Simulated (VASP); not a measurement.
# MgReP3 (P3m1) in VASP: single point with PBE

Aim: the single point of MgReP3 with PBE.

All numbers are computed with VASP 6.6.1; they aren't measurements. Logs are shortened: lines on timing, memory, paths and dates and some standing lists are left out, and cuts for length are marked.

## 1. The cell of the first run

Symmetry: P3m1, No. 156, trigonal system. The conventional cell has a = 4.328 Å, b = 4.328 Å, c = 4.982 Å, α = 90.00°, β = 90.00°, γ = 120.00°. Mg (site symmetry 3m) has 9 P at 2.72 to 2.90 Å and 3 Re at 2.88 Å within 3.6 Å. Re (site symmetry 3m) has 8 P at 2.49 to 3.33 Å and 3 Mg at 2.88 Å within 3.4 Å. Within 3.3 Å of P (site symmetry 3m) lie 2 Re at 2.49 Å and 3 P at 2.52 Å and 3 Mg at 2.72 Å. P (site symmetry 3m) has 5 P at 2.16 to 2.82 Å and 3 Mg at 2.84 Å within 2.9 Å. P (site symmetry 3m) has 2 P at 2.16 to 2.82 Å and 3 Re at 2.50 Å and 3 Mg at 2.90 Å within 2.9 Å.

The cell was generated, and may not be a known phase.

## 2. Single point, PBE

File INCAR:

```
PREC = Accurate
ENCUT = 600
EDIFF = 1E-6
ISMEAR = 0
SIGMA = 0.2
LREAL = False
LASPH = True
NELM = 120
ALGO = Normal
ISIF = 2
LWAVE = False
LCHARG = True
GGA = PE
LELF = True
LVHAR = True
NBANDS = 20
GGA_COMPAT = False
```

File KPOINTS:

```
regular mesh
0
Gamma
  4 4 3
```

File POSCAR:

```
MgReP3
1.0
    4.3280301484      0.0000000028      0.0000000000
   -2.1640150766      3.7481840554      0.0000000000
    0.0000000000      0.0000000000      4.9817825369
Mg Re P
1 1 3
Direct
    0.6666666667      0.3333333333      0.9219183058
    0.0000000000      0.0000000000      0.6359841309
    0.0000000000      0.0000000000      0.1352723903
    0.3333333333      0.6666666667      0.1936076206
    0.3333333333      0.6666666667      0.6276473524
```

Potentials or basis: VASP PAW PBE potentials, release 64 (Mg, Re, P).

Command:

```bash
cat potpaw_PBE.64/Mg/POTCAR potpaw_PBE.64/Re/POTCAR potpaw_PBE.64/P/POTCAR > POTCAR
mpirun -np 1 vasp_std > vasp.out
```

OUTCAR:

```text
PREC = Accurate
   ENCUT = 600
   EDIFF = 1E-6
   ISMEAR = 0
   LREAL = False
   LASPH = True
   NELM = 120
   ISIF = 2
   GGA = PE

 ion  position               nearest neighbor table
   1  0.667  0.333  0.922-   3 2.72   3 2.72   3 2.72   4 2.84   4 2.84   4 2.84   2 2.88   2 2.88
                             2 2.88   5 2.90   5 2.90   5 2.90
   2  0.000  0.000  0.636-   3 2.49   3 2.49   5 2.50   5 2.50   5 2.50   1 2.88   1 2.88   1 2.88

   3  0.000  0.000  0.135-   2 2.49   2 2.49   4 2.52   4 2.52   4 2.52   1 2.72   1 2.72   1 2.72

   4  0.333  0.667  0.194-   5 2.16   3 2.52   3 2.52   3 2.52   5 2.82   1 2.84   1 2.84   1 2.84

   5  0.333  0.667  0.628-   4 2.16   2 2.50   2 2.50   2 2.50   4 2.82   1 2.90   1 2.90   1 2.90

  LATTYP: Found a hexagonal cell.
 ALAT       =     4.3280301484
 C/A-ratio  =     1.1510507936

  Lattice vectors:

 A1 = (   4.3280301484,   0.0000000028,   0.0000000000)
 A2 = (  -2.1640150766,   3.7481840554,   0.0000000000)
 A3 = (   0.0000000000,   0.0000000000,   4.9817825369)

Analysis of symmetry for initial positions (statically):
=====================================================================
 Subroutine PRICEL returns:
 Original cell was already a primitive cell.

 Routine SETGRP: Setting up the symmetry group for a
 hexagonal supercell.

 Subroutine GETGRP returns: Found  6 space group operations
 (whereof  6 operations were pure point group operations)
 out of a pool of 24 trial point group operations.

The static configuration has the point symmetry C_3v.

Analysis of symmetry for dynamics (positions and initial velocities):
=====================================================================
 Subroutine PRICEL returns:
 Original cell was already a primitive cell.

 Routine SETGRP: Setting up the symmetry group for a
 hexagonal supercell.

 Subroutine GETGRP returns: Found  6 space group operations
 (whereof  6 operations were pure point group operations)
 out of a pool of 24 trial point group operations.

The dynamic configuration has the point symmetry C_3v.

 Subroutine INISYM returns: Found  6 space group operations
 (whereof  6 operations are pure point group operations),
 and found     1 'primitive' translations

----------------------------------------------------------------------------------------

                                     Primitive cell

  volume of cell :      80.8157

  direct lattice vectors                    reciprocal lattice vectors
     4.328030148  0.000000003  0.000000000     0.231051995  0.133397932  0.000000000
    -2.164015077  3.748184055  0.000000000    -0.000000000  0.266795863  0.000000000
     0.000000000  0.000000000  4.981782537     0.000000000  0.000000000  0.200731363

  length of vectors
     4.328030148  4.328030148  4.981782537     0.266795863  0.266795863  0.200731363

  position of ions in fractional coordinates (direct lattice)
     0.666666667  0.333333333  0.921918306
     0.000000000  0.000000000  0.635984131
     0.000000000  0.000000000  0.135272390
     0.333333333  0.666666667  0.193607621
     0.333333333  0.666666667  0.627647352

  ion indices of the primitive-cell ions
   primitive index   ion index
                 1           1
                 2           2
                 3           3
                 4           4
                 5           5

----------------------------------------------------------------------------------------

 KPOINTS: regular mesh

Automatic generation of k-mesh.
 Grid dimensions read from file:
 generate k-points for:    4    4    3

 Generating k-lattice:

  Cartesian coordinates                     Fractional coordinates (reciprocal lattice)
     0.057762999  0.033349483  0.000000000     0.250000000  0.000000000  0.000000000
    -0.000000000  0.066698966  0.000000000     0.000000000  0.250000000  0.000000000
     0.000000000  0.000000000  0.066910454     0.000000000  0.000000000  0.333333333

  Length of vectors
     0.066698966  0.066698966  0.066910454

  Shift w.r.t. Gamma in fractional coordinates (k-lattice)
     0.000000000  0.000000000  0.000000000

 Subroutine IBZKPT returns following result:
 ===========================================

 Found      9 irreducible k-points:

 Following reciprocal coordinates:
            Coordinates               Weight
  0.000000  0.000000  0.000000      1.000000
  0.250000  0.000000  0.000000      6.000000
  0.500000  0.000000  0.000000      3.000000
  0.250000  0.250000  0.000000      6.000000
  0.000000  0.000000  0.333333      2.000000
  0.250000  0.000000  0.333333      6.000000
  0.000000  0.250000  0.333333      6.000000
  0.500000  0.000000  0.333333      6.000000
  0.250000  0.250000  0.333333     12.000000
   k-points           NKPTS =      9   k-points in BZ     NKDIM =      9   number of bands    NBANDS=     20
   number of dos      NEDOS =    301   number of ions     NIONS =      5
   total plane-waves  NPLWV =  51840
   dimension x,y,z NGX =    36 NGY =   36 NGZ =   40
   dimension x,y,z NGXF=    72 NGYF=   72 NGZF=   80
   ions per type =               1   1   3
   NGX,Y,Z   is equivalent  to a cutoff of  13.83, 13.83, 13.35 a.u.
   NGXF,Y,Z  is equivalent  to a cutoff of  27.66, 27.66, 26.70 a.u.
 SYSTEM =  unknown system
   PREC   = accura    normal or accurate (medium, high low for compatibility)
   ISTART =      0    job   : 0-new  1-cont  2-samecut
   ICHARG =      2    charge: 1-file 2-atom 10-const
   ISPIN  =      1    spin polarized calculation?
   LNONCOLLINEAR =      F non collinear calculations
   LSORBIT =      F    spin-orbit coupling
   LASPH  =      T    aspherical Exc in radial PAW
   ENCUT  =  600.0 eV  44.10 Ry    6.64 a.u.   8.64  8.64  9.95*2*pi/ulx,y,z
   NELM   =    120;   NELMIN=  2; NELMDL= -5     # of ELM steps
   EDIFF  = 0.1E-05   stopping-criterion for ELM
   LREAL  =      F    real-space projection
   EDIFFG = 0.1E-04   stopping-criterion for IOM
   NSW    =      0    number of steps for IOM
   IBRION =     -1    ionic relax: 0-MD 1-quasi-New 2-CG
   NFREE  =      0    steps in history (QN), initial steepest desc. (CG)
   ISIF   =      2    stress and relaxation
   ISYM   =      2    0-nonsym 1-usesym 2-fastsym
   POTIM  = 0.5000    time-step for ionic-motion
   TEBEG  =    0.0;   TEEND  =   0.0 temperature during run
   PSTRESS=    0.0 pullay stress
   NELECT =      24.0000    total number of electrons
   NUPDOWN=      -1.0000    fix difference up-down
   EMIN   =  10.00;   EMAX   =-10.00  energy-range for DOS
   EFERMI =   0.00;   METHOD = LEGACY
   ISMEAR =     0;   SIGMA  =   0.20  broadening in eV -4-tet -1-fermi 0-gaus
   EFERMI_NEDOS =   21; number of points for ismear=-14 and -15
   IALGO  =     38    algorithm
   IMIX   =      4    mixing-type and parameters
     AMIX     =   0.40;   BMIX     =  1.00
     AMIX_MAG =   1.60;   BMIX_MAG =  1.00
  volume/ion in A,a.u.               =      16.16       109.07
  Fermi-wavevector in a.u.,A,eV,Ry     =   1.092228  2.064011 16.231230  1.192962
  Thomas-Fermi vector in A             =   2.228489
   LORBIT       =      0    0 simple, 1 ext, 2 COOP (PROOUT), +10 PAW based schemes
   GGA     = PE    functional components
   LHFCALC =     F    Hartree Fock is set to
   AEXX    =    0.0000 exact exchange contribution
   IVDW    =     0    specifies the selected vdW correction
   LEPSILON=     F    determine dielectric tensor
   LRPA    =     F    only Hartree local field effects (RPA)
 non-spin polarized calculation
 Gauss-broadening in eV      SIGMA  =   0.20
  energy-cutoff  :      600.00
  volume of cell :       80.82
 maximum number of plane-waves:      2720
 NGX is ok and might be reduce to    36

 number of electron      23.9999999 magnetization

 Free energy of the ion-electron system (eV)
  ---------------------------------------------------
  ext. energy  EPLUGINS =         0.00000000
  ---------------------------------------------------
  free energy    TOTEN  =       -29.09869020 eV

  energy without entropy =      -29.00981939  energy(sigma->0) =      -29.05425480

 E-fermi :   7.2265     XC(G=0): -10.9451

 val. band max:        7.2060641392   @ k =   0.2500   0.0000   0.3333
 cond. band min:       7.2714606401   @ k =   0.5000   0.0000   0.0000
 fundamental gap:      0.0653965010
 Fermi energy:         7.2265335047

 k-point     1 :       0.0000    0.0000    0.0000
  band No.  band energies     occupation
      1      -7.4327      2.00000
      2      -3.6213      2.00000
      3      -0.5120      2.00000
      4       1.3650      2.00000
      5       1.7680      2.00000
      6       1.7680      2.00000
[... 12 lines left out ...]
     19      12.3547      0.00000
     20      12.3547      0.00000

 k-point     2 :       0.2500    0.0000    0.0000
  band No.  band energies     occupation
      1      -6.9708      2.00000
      2      -3.7227      2.00000
      3      -1.1277      2.00000
      4       0.4858      2.00000
      5       1.5850      2.00000
      6       1.9487      2.00000
[... 12 lines left out ...]
     19      12.8282      0.00000
     20      13.7014      0.00000

 k-point     3 :       0.5000    0.0000    0.0000
  band No.  band energies     occupation
      1      -6.2204      2.00000
      2      -4.3887      2.00000
      3      -1.4598      2.00000
      4       0.5704      2.00000
      5       1.3700      2.00000
      6       1.7174      2.00000
[... 12 lines left out ...]
     19      12.8808      0.00000
     20      13.3012      0.00000

 k-point     4 :       0.2500    0.2500    0.0000
  band No.  band energies     occupation
      1      -6.2491      2.00000
      2      -4.3132      2.00000
      3      -1.3422      2.00000
      4       0.3630      2.00000
      5       0.6956      2.00000
      6       2.1795      2.00000
[... 84 lines left out ...]
 k-point     8 :       0.5000    0.0000    0.3333
  band No.  band energies     occupation
      1      -5.7701      2.00000
      2      -4.1716      2.00000
      3      -3.0229      2.00000
      4       0.9757      2.00000
      5       1.4115      2.00000
      6       2.2934      2.00000
[... 12 lines left out ...]
     19      12.8197      0.00000
     20      13.5757      0.00000

 k-point     9 :       0.2500    0.2500    0.3333
  band No.  band energies     occupation
      1      -5.7957      2.00000
      2      -4.1606      2.00000
      3      -2.8918      2.00000
      4       0.5614      2.00000
      5       1.1756      2.00000
      6       2.7824      2.00000
[... 12 lines left out ...]
     19      12.3605      0.00000
     20      13.1064      0.00000

------------------------ aborting loop because EDIFF is reached ----------------------------------------

  FORCE on cell =-STRESS in cart. coord.  units (eV):
  Direction    XX          YY          ZZ          XY          YZ          ZX
  --------------------------------------------------------------------------------------
  -------------------------------------------------------------------------------------
  Total       -0.0786045     -0.0786045     -0.0145085     -0.0000000      0.0000000      0.0000000
  in kB       -1.5583395     -1.5583395     -0.2876320     -0.0000000      0.0000000      0.0000000
  external PRESSURE =      -1.1347703 kB  Pullay stress =       0.0000000 kB

 VOLUME and BASIS-vectors are now :
 -----------------------------------------------------------------------------
  energy-cutoff  :      600.00
  volume of cell :       80.82
      direct lattice vectors                 reciprocal lattice vectors
     4.328030148  0.000000003  0.000000000     0.231051995  0.133397932  0.000000000
    -2.164015077  3.748184055  0.000000000    -0.000000000  0.266795863  0.000000000
     0.000000000  0.000000000  4.981782537     0.000000000  0.000000000  0.200731363

 POSITION                                       TOTAL-FORCE (eV/Angst)
 -----------------------------------------------------------------------------------
      2.16402      1.24939      4.59280        -0.000000      0.000000     -0.016842
      0.00000      0.00000      3.16833         0.000000     -0.000000      0.019697
      0.00000      0.00000      0.67390         0.000000     -0.000000     -0.004649
     -0.00000      2.49879      0.96451        -0.000000     -0.000000      0.055289
     -0.00000      2.49879      3.12680         0.000000      0.000000     -0.053495
 -----------------------------------------------------------------------------------
    total drift:                                0.000000     -0.000000     -0.000025

  FREE ENERGIE OF THE ION-ELECTRON SYSTEM (eV)
  ---------------------------------------------------
  free  energy   TOTEN  =       -29.0986902030 eV

  energy  without entropy=      -29.0098193943  energy(sigma->0) =      -29.05425480
```

Wall time 29 s (1 thread of Intel Xeon (Emerald Rapids), shared host); peak memory 0.22 GiB.

Results:

```yaml
Free_energy: -29.0987 eV
Pressure: -0.1 GPa
Largest_force: 0.055 eV/Å
Band_gap_on_the_k_mesh: zero (bands 12 and 13 overlap by 0.51 eV)
```

Forces in eV/Å, atoms in the order of the input:
```
Mg   0.000  0.000 -0.017
Re   0.000  0.000  0.020
P    0.000  0.000 -0.005
P    0.000  0.000  0.055
P    0.000  0.000 -0.053
```

Stress tensor (GPa, compression positive):
```
-0.16  0.00  0.00
 0.00 -0.16  0.00
 0.00  0.00 -0.03
```

Caveat: the k points lie up to 0.42 Å⁻¹ apart, too coarse for converged energies and pressures of a metal; spin-orbit coupling is left out, which moves the levels of the heavy elements.

The gap in the log of VASP goes by the Fermi energy; the results here count the filled bands.